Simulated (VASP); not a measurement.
# NiSeS in VASP: notebook, part 2 of 2

VASP 6.6.1. Earlier steps stand in the parts before.

### Step 3. Single point, PBE

The input, INCAR:

```
PREC = Accurate ; ENCUT = 520
EDIFF = 1E-6 ; ISMEAR = -1
SIGMA = 0.02 ; LREAL = False
LASPH = True ; NELM = 120
ALGO = Normal ; ISIF = 2
LWAVE = False ; LCHARG = False
LDIPOL = True ; IDIPOL = 3
DIPOL = 0.5 0.5 0.301 ; GGA = PE
NBANDS = 18 ; GGA_COMPAT = False
NELMDL = -8
```

The input, KPOINTS:

```
regular mesh
0
Gamma
  6 6 1
```

The input, POSCAR:

```
NiSeS
1.0
    3.4900518058      0.0000000000      0.0000000000
   -1.7450259029      3.0224735243      0.0000000000
    0.0000000000      0.0000000000     29.9193342808
Ni S Se
1 1 1
Direct
    0.3333333333      0.6666666667      0.3034156851
    0.6666666667      0.3333333333      0.3389171036
    0.6666666667      0.3333333333      0.2600937073
```

Potentials or basis: VASP PAW PBE potentials, release 64 (Ni, S, Se).

Started as:

```bash
cat potpaw_PBE.64/Ni/POTCAR potpaw_PBE.64/S/POTCAR potpaw_PBE.64/Se/POTCAR > POTCAR
mpirun -np 1 vasp_std > vasp.out
```

OUTCAR:

```text
PREC = Accurate
   ENCUT = 520
   EDIFF = 1E-6
   ISMEAR = -1
   LREAL = False
   LASPH = True
   NELM = 120
   ISIF = 2
   GGA = PE
   NELMDL = -8

 ion  position               nearest neighbor table
   1  0.333  0.667  0.303-   2 2.28   2 2.28   2 2.28   3 2.40   3 2.40   3 2.40
   2  0.667  0.333  0.339-   1 2.28   1 2.28   1 2.28   3 2.36
   3  0.667  0.333  0.260-   2 2.36   1 2.40   1 2.40   1 2.40

  LATTYP: Found a hexagonal cell.
 ALAT       =     3.4900518058
 C/A-ratio  =     8.5727478976

  Lattice vectors:

 A1 = (   3.4900518058,   0.0000000000,   0.0000000000)
 A2 = (  -1.7450259029,   3.0224735243,   0.0000000000)
 A3 = (   0.0000000000,   0.0000000000,  29.9193342808)

Analysis of symmetry for initial positions (statically):
=====================================================================
 Subroutine PRICEL returns:
 Original cell was already a primitive cell.

 Routine SETGRP: Setting up the symmetry group for a
 hexagonal supercell.

 Subroutine GETGRP returns: Found  6 space group operations
 (whereof  6 operations were pure point group operations)
 out of a pool of 24 trial point group operations.

The static configuration has the point symmetry C_3v.

Analysis of symmetry for dynamics (positions and initial velocities):
=====================================================================
 Subroutine PRICEL returns:
 Original cell was already a primitive cell.

 Routine SETGRP: Setting up the symmetry group for a
 hexagonal supercell.

 Subroutine GETGRP returns: Found  6 space group operations
 (whereof  6 operations were pure point group operations)
 out of a pool of 24 trial point group operations.

The dynamic configuration has the point symmetry C_3v.

 Subroutine INISYM returns: Found  6 space group operations
 (whereof  6 operations are pure point group operations),
 and found     1 'primitive' translations

----------------------------------------------------------------------------------------

                                     Primitive cell

  volume of cell :     315.6068

  direct lattice vectors                    reciprocal lattice vectors
     3.490051806  0.000000000  0.000000000     0.286528698  0.165427421  0.000000000
    -1.745025903  3.022473524  0.000000000     0.000000000  0.330854842  0.000000000
     0.000000000  0.000000000 29.919334281     0.000000000  0.000000000  0.033423204

  length of vectors
     3.490051806  3.490051806 29.919334281     0.330854842  0.330854842  0.033423204

  position of ions in fractional coordinates (direct lattice)
     0.333333333  0.666666667  0.303415685
     0.666666667  0.333333333  0.338917104
     0.666666667  0.333333333  0.260093707

  ion indices of the primitive-cell ions
   primitive index   ion index
                 1           1
                 2           2
                 3           3

----------------------------------------------------------------------------------------

 KPOINTS: regular mesh

Automatic generation of k-mesh.
 Grid dimensions read from file:
 generate k-points for:    6    6    1

 Generating k-lattice:

  Cartesian coordinates                     Fractional coordinates (reciprocal lattice)
     0.047754783  0.027571237  0.000000000     0.166666667  0.000000000  0.000000000
     0.000000000  0.055142474  0.000000000     0.000000000  0.166666667  0.000000000
     0.000000000  0.000000000  0.033423204     0.000000000  0.000000000  1.000000000

  Length of vectors
     0.055142474  0.055142474  0.033423204

  Shift w.r.t. Gamma in fractional coordinates (k-lattice)
     0.000000000  0.000000000  0.000000000

 Subroutine IBZKPT returns following result:
 ===========================================

 Found      7 irreducible k-points:

 Following reciprocal coordinates:
            Coordinates               Weight
  0.000000  0.000000  0.000000      1.000000
  0.166667  0.000000  0.000000      6.000000
  0.333333  0.000000  0.000000      6.000000
  0.500000  0.000000  0.000000      3.000000
  0.166667  0.166667  0.000000      6.000000
  0.333333  0.166667  0.000000     12.000000
  0.333333  0.333333  0.000000      2.000000
   k-points           NKPTS =      7   k-points in BZ     NKDIM =      7   number of bands    NBANDS=     18
   number of dos      NEDOS =    301   number of ions     NIONS =      3
   total plane-waves  NPLWV = 175616
   dimension x,y,z NGX =    28 NGY =   28 NGZ =  224
   dimension x,y,z NGXF=    56 NGYF=   56 NGZF=  448
   ions per type =               1   1   1
   NGX,Y,Z   is equivalent  to a cutoff of  13.34, 13.34, 12.45 a.u.
   NGXF,Y,Z  is equivalent  to a cutoff of  26.68, 26.68, 24.89 a.u.
 SYSTEM =  unknown system
   PREC   = accura    normal or accurate (medium, high low for compatibility)
   ISTART =      0    job   : 0-new  1-cont  2-samecut
   ICHARG =      2    charge: 1-file 2-atom 10-const
   ISPIN  =      1    spin polarized calculation?
   LNONCOLLINEAR =      F non collinear calculations
   LSORBIT =      F    spin-orbit coupling
   LASPH  =      T    aspherical Exc in radial PAW
   ENCUT  =  520.0 eV  38.22 Ry    6.18 a.u.   6.49  6.49 55.63*2*pi/ulx,y,z
   NELM   =    120;   NELMIN=  2; NELMDL= -8     # of ELM steps
   EDIFF  = 0.1E-05   stopping-criterion for ELM
   LREAL  =      F    real-space projection
   EDIFFG = 0.1E-04   stopping-criterion for IOM
   NSW    =      0    number of steps for IOM
   IBRION =     -1    ionic relax: 0-MD 1-quasi-New 2-CG
   NFREE  =      0    steps in history (QN), initial steepest desc. (CG)
   ISIF   =      2    stress and relaxation
   ISYM   =      2    0-nonsym 1-usesym 2-fastsym
   POTIM  = 0.5000    time-step for ionic-motion
   TEBEG  =    0.0;   TEEND  =   0.0 temperature during run
   PSTRESS=    0.0 pullay stress
   NELECT =      22.0000    total number of electrons
   NUPDOWN=      -1.0000    fix difference up-down
   EMIN   =  10.00;   EMAX   =-10.00  energy-range for DOS
   EFERMI =   0.00;   METHOD = LEGACY
   ISMEAR =    -1;   SIGMA  =   0.02  broadening in eV -4-tet -1-fermi 0-gaus
   EFERMI_NEDOS =   21; number of points for ismear=-14 and -15
   IALGO  =     38    algorithm
   IMIX   =      4    mixing-type and parameters
     AMIX     =   0.40;   BMIX     =  1.00
     AMIX_MAG =   1.60;   BMIX_MAG =  1.00
  volume/ion in A,a.u.               =     105.20       709.94
  Fermi-wavevector in a.u.,A,eV,Ry     =   0.673752  1.273207  6.176259  0.453942
  Thomas-Fermi vector in A             =   1.750266
   LORBIT       =      0    0 simple, 1 ext, 2 COOP (PROOUT), +10 PAW based schemes
   GGA     = PE    functional components
   LHFCALC =     F    Hartree Fock is set to
   AEXX    =    0.0000 exact exchange contribution
   IVDW    =     0    specifies the selected vdW correction
   LEPSILON=     F    determine dielectric tensor
   LRPA    =     F    only Hartree local field effects (RPA)
 non-spin polarized calculation
  energy-cutoff  :      520.00
  volume of cell :      315.61
 maximum number of plane-waves:      8607
 NGX is ok and might be reduce to    28
   NGX = 13   NGY = 13   NGZ =111

 dipolmoment           0.000000      0.000000     -0.000000 electrons x Angstroem

 number of electron      21.9999989 magnetization

 dipolmoment           0.000000      0.000000      0.035430 electrons x Angstroem

 Free energy of the ion-electron system (eV)
  ---------------------------------------------------
  ext. energy  EPLUGINS =         0.00000000
  ---------------------------------------------------
  free energy    TOTEN  =       -13.26973110 eV

  energy without entropy =      -13.26965900  energy(sigma->0) =      -13.26969505

 E-fermi :  -2.2658     XC(G=0):  -2.1811

 val. band max:       -2.3896109298   @ k =   0.3333   0.3333   0.0000
 cond. band min:      -2.1191773285   @ k =   0.1667   0.0000   0.0000
 fundamental gap:      0.2704336013
 Fermi energy:        -2.2657597639

 k-point     1 :       0.0000    0.0000    0.0000
  band No.  band energies     occupation
      1     -18.6890      2.00000
      2     -15.4660      2.00000
      3      -8.6388      2.00000
      4      -6.8522      2.00000
      5      -6.8522      2.00000
      6      -5.4660      2.00000
[... 124 lines left out ...]
      5      -7.4304      2.00000
      6      -7.2546      2.00000
[... 10 lines left out ...]
     17       5.8800      0.00000
     18       5.9382      0.00000

------------------------ aborting loop because EDIFF is reached ----------------------------------------

 vacuum level on the upper side and lower side of the slab       (xc-potential included)         0.289        -0.308

  FORCE on cell =-STRESS in cart. coord.  units (eV):
  Direction    XX          YY          ZZ          XY          YZ          ZX
  --------------------------------------------------------------------------------------
  -------------------------------------------------------------------------------------
  Total        0.8111671      0.8111671      0.3634778      0.0000000      0.0000000      0.0000000
  in kB        4.1178887      4.1178887      1.8451944      0.0000000      0.0000000      0.0000000
  external PRESSURE =       3.3603240 kB  Pullay stress =       0.0000000 kB

 VOLUME and BASIS-vectors are now :
 -----------------------------------------------------------------------------
  energy-cutoff  :      520.00
  volume of cell :      315.61
      direct lattice vectors                 reciprocal lattice vectors
     3.490051806  0.000000000  0.000000000     0.286528698  0.165427421  0.000000000
    -1.745025903  3.022473524  0.000000000     0.000000000  0.330854842  0.000000000
     0.000000000  0.000000000 29.919334281     0.000000000  0.000000000  0.033423204

 POSITION                                       TOTAL-FORCE (eV/Angst)
 -----------------------------------------------------------------------------------
     -0.00000      2.01498      9.07800         0.000000      0.000000      0.159793
      1.74503      1.00749     10.14017        -0.000000     -0.000000      0.070046
      1.74503      1.00749      7.78183         0.000000     -0.000000     -0.229839
 -----------------------------------------------------------------------------------
    total drift:                               -0.000002      0.000001     -0.000600

  FREE ENERGIE OF THE ION-ELECTRON SYSTEM (eV)
  ---------------------------------------------------
  free  energy   TOTEN  =       -13.2697310958 eV

  energy  without entropy=      -13.2696589994  energy(sigma->0) =      -13.26969505

 vacuum level on the upper side and lower side of the slab         2.041         1.433
```

stdout:

```text
POSCAR found type information on POSCAR NiS Se
 POSCAR found :  3 types and       3 ions
 scaLAPACK will be used
 LDA part: xc-table for (Slater+PW92), standard interpolation
 POSCAR, INCAR and KPOINTS ok, starting setup
 FFT: planning ... GRIDC
 FFT: planning ... GRID_SOFT
 FFT: planning ... GRID
 WAVECAR not read
 entering main loop
```

It took 88 s on 1 thread of Intel Xeon (Emerald Rapids), shared host; peak memory 0.44 GiB.

Results:

```yaml
Free_energy: -13.2697 eV
Largest_force: 0.230 eV/Å
Band_gap_on_the_k_mesh: zero (bands 11 and 12 overlap by 0.41 eV)
```

Forces in eV/Å, atoms in the order of the input:
```
Ni   0.000  0.000  0.160
S    0.000  0.000  0.070
Se   0.000  0.000 -0.230
```

Caveat: the run has no spin polarisation. With open d or f shells a metallic result of PBE can be an artefact of self-interaction; +U or a hybrid may open a gap.

The gap in the log of VASP goes by the Fermi energy; the results here count the filled bands.